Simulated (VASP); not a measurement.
Write the native input for VASP 6.6.1 that does the following.

- Task: single point
- Functional: RPBE
- Dispersion: D3(BJ)
- Potentials or basis: VASP PAW PBE potentials, release 64 (V_sv, O)
- Cutoff: 600 eV
- k mesh: 6 × 6 × 9
- Occupations: fermi-dirac, width 0.05 eV
- Spin: collinear spin, ferromagnetic start
- Starting moments: [2.0, 2.0, 0.0, 0.0, 0.0, 0.0] μB
- Dipole correction: no
- Further INCAR settings: ALGO = Normal; EDIFF = 1e-06; NBANDS = 38

The structure of VO2 lies in POSCAR:

```
VO2
1.0
    4.4831395507      0.0000000000      0.0000000000
    0.0000000000      4.4831395507      0.0000000000
    0.0000000000      0.0000000000      2.7995293973
V O
2 4
Direct
    0.5000000000      0.5000000000      0.5000000000
    0.0000000000      0.0000000000      0.0000000000
    0.2022672174      0.7977327826      0.5000000000
    0.7977327826      0.2022672174      0.5000000000
    0.7022672174      0.7022672174      0.0000000000
    0.2977327826      0.2977327826      0.0000000000
```

The input as run:

INCAR

```
PREC = Accurate ; ENCUT = 600
EDIFF = 1E-6 ; ISMEAR = -1
SIGMA = 0.05 ; LREAL = F
LASPH = T ; NELM = 200
ALGO = Normal ; ISIF = 2
LWAVE = F ; LCHARG = F
ISPIN = 2 ; MAGMOM = 2 2 0 0 0 0
LORBIT = 11 ; LMAXMIX = 4
GGA = RP ; IVDW = 12
NBANDS = 38 ; GGA_COMPAT = F
```

KPOINTS

```
regular mesh
0
Gamma
  6 6 9
```

Potentials or basis: VASP PAW PBE potentials, release 64 (V_sv, O).

Launch:

```bash
$ cat potpaw_PBE.64/V_sv/POTCAR potpaw_PBE.64/O/POTCAR > POTCAR
$ mpirun -np 1 vasp_std > vasp.out
```

Results of the run:

```yaml
Pressure: 0.7 GPa
Largest_force: 0.025 eV/Å
Band_gap_on_the_k_mesh: zero (filled and empty bands overlap)
Net_moment: 2.00 μB per cell
Site_moments: V +1.04; O -0.05 μB
Valence_electrons_inside_the_program's_atomic_spheres: V 11.65; O 5.09
Dispersion_energy_per_atom: -1.009 eV
```

Caveat: the dispersion term is far too large for a dense solid, which distorts pressure and volume; the PAW data sets were made with another functional, which shifts forces and pressure a little; semilocal functionals often make such compounds metallic where correlation or magnetic order opens a gap, which also shifts bond lengths.

Wall time 5.8 min on 1 thread of Oxide Virtual Turin-like Processor, with other jobs on the host, peak memory 0.29 GiB.
